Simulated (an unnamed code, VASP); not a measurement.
# Two plane-wave programs on Sc

```xyz
1
Lattice="-1.9172 1.9172 1.7176 1.9172 -1.9172 1.7176 1.9172 1.9172 -1.7176" Properties=species:S:1:pos:R:3 pbc="T T T"
Sc    0.0000    0.0000    0.0000
```

Alike in both runs: task single point; functional LDA; k mesh 16 × 16 × 16; occupations gaussian, width 0.1 eV; no spin polarisation.

```csv
,VASP,unnamed code
version,VASP 6.6.1,unnamed code
potentials or method,"VASP PAW LDA potentials, release 64 (Sc_sv)","scalar-relativistic, plane waves, PAW"
plane-wave cutoff (eV),520,420
valence electrons in the cell,11,11
```

The unnamed code gave:

| Property | Result |
| --- | --- |
| gap on the k mesh at the Fermi level (eV) | none |
| pressure (GPa) | -5.4 |
| traceless stress, the component that is largest in VASP (GPa) | 0.24 |

Question: What did VASP give for the same quantities?

Answer: gap on the k mesh at the Fermi level (eV): none; pressure (GPa): -5.4; traceless stress, the component that is largest in VASP (GPa): 0.23.

LDA's correlation is that of Perdew and Zunger in VASP and of Perdew and Wang (1992) in the unnamed code. A gap of «none» marks a metal or a gap that the smearing closes.
